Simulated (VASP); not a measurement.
Here is a VASP 6.6.1 calculation.

Contents of INCAR:

```
  ALGO = Normal
  EDIFF = 1E-7
  ENCUT = 520
  GGA = PE
  ISIF = 2
  ISMEAR = 0
  LASPH = T
  LCHARG = T
  LELF = T
  LREAL = F
  LVHAR = T
  LWAVE = F
  NBANDS = 25
  NELM = 100
  PREC = Accurate
  SIGMA = 0.05
```

Contents of KPOINTS:

```
k-points
0
Gamma
  6 6 4
```

Contents of POSCAR:

```
AcS
1.0
    4.7717508034      0.0000000000      0.0000000000
   -2.3858754017      4.1324574162      0.0000000000
    0.0000000000      0.0000000000      7.8150260954
Ac S
2 2
Direct
    0.6666666667      0.3333333333      0.0000000000
    0.3333333333      0.6666666667      0.5000000000
    0.6666666667      0.3333333333      0.6252000000
    0.3333333333      0.6666666667      0.1252000000
```

Potentials or basis: VASP PAW PBE potentials, release 64 (Ac, S).

Command:

```console
$ cat potpaw_PBE.64/Ac/POTCAR potpaw_PBE.64/S/POTCAR > POTCAR
$ mpirun -np 1 vasp_std > vasp.out
```

(1) Predict the pressure.

(2) What does it give for the band gap on the k mesh?

Results:

(1) -0.3 GPa.

(2) zero (bands 17 and 18 overlap by 0.48 eV).

Caveat: spin-orbit coupling is left out, which moves the levels of the heavy elements.

The PBE single point behind this (4 atoms in its input) took 67 s of wall time on one MPI rank of AMD EPYC 9R45 (Zen 5). The host was shared with other jobs, which can slow a run.
